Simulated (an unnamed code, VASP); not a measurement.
## Two plane-wave programs on ZrS2

Contents of INCAR:

```
PREC = Accurate ; ENCUT = 400
EDIFF = 1E-8 ; ISMEAR = -1
SIGMA = 0.01 ; LREAL = False
LASPH = True ; NELM = 120
ALGO = Normal ; ISIF = 2
LWAVE = False ; LCHARG = False
GGA = PE ; LEFG = True
NBANDS = 19 ; GGA_COMPAT = False
```

Contents of KPOINTS:

```
Automatic mesh
0
Gamma
  10 10 5
```

POSCAR

```
ZrS2
1.0
    3.6299990406     -0.0181499952     -0.0181499952
   -1.8307178772      3.1527463824     -0.0066433593
   -0.0292500000     -0.0292500000      5.8500000000
Zr S
1 2
Direct
    0.0000000000      0.0000000000      0.0000000000
    0.3333333333      0.6666666667      0.2492000000
    0.6666666667      0.3333333333      0.7508000000
```

Input for the unnamed code:

```yaml
crystal:
  lattice:
    - [3.6299990406, -0.0181499952, -0.0181499952]
    - [-1.8307178772, 3.1527463824, -0.0066433593]
    - [-0.02925, -0.02925, 5.85]
  atoms:
    - { symbol: Zr, position: [0.0, 0.0, 0.0] }
    - { symbol: S, position: [0.3333333333, 0.6666666667, 0.2492] }
    - { symbol: S, position: [0.6666666667, 0.3333333333, 0.7508] }
kpoints:
  mp_grid: { grid: [10, 10, 5] }
scf:
  occupations: { method: fermi_dirac, width: 0.01 }
hamiltonian:
  xc: pbe
  pseudopotentials: { kind: paw }
output:
  forces: true
  stress: true
  eigenvalues: true
  efg: { contact_densities: true }
  write_density: true
  write_potential: true
  elf: true
  volumetric_format: npy
```

Change from the starting cell: equal xy, yz and zx shear strains of -1 %, PAW files.

Alike in both runs: task electric field gradients; functional PBE; k mesh 10 × 10 × 5; occupations fermi-dirac, width 0.01 eV; no spin polarisation.

|  | VASP | unnamed code |
| --- | --- | --- |
| version | VASP 6.6.1 | unnamed code |
| potentials or method | VASP PAW PBE potentials, release 64 (Zr_sv, S) | PAW with the unnamed code's default frozen-core files, scalar-relativistic |
| plane-wave cutoff (eV) | 400 | 420 |
| valence electrons in the cell | 24 | 24 |

|  | VASP | unnamed code | unnamed code less VASP |
| --- | --- | --- | --- |
| gap on the k mesh at the Fermi level (eV) | 0.80 | 0.80 | -0.003 |
| pressure (GPa) | 3.0 | 3.0 | +0.06 |
| traceless stress, the component that is largest in VASP (GPa) | 0.80 | 0.79 | -0.001 |
| rms of the force components (eV/Å) | 0.077 | 0.074 | -0.0029 |
| size of Vzz on the site where it differs most (V/Å²) | 17.4 | 16.6 | -0.83 |

Atom by atom the forces differ by 0.004 eV/Å (rms over components).

How long it took:

- unnamed code: 19 s of wall time on 1 thread of an Arm Neoverse V1, started by `dft run input.yaml --threads 1 --pin off --max-ram 4096MiB --backend cpu --events-out ev --progress --plain --runs-dir out`.

Each run was timed once on a host shared with other jobs, which can slow it. A time includes anything else that the run computed. The unnamed code was a development build. These times show the scale of the cost.
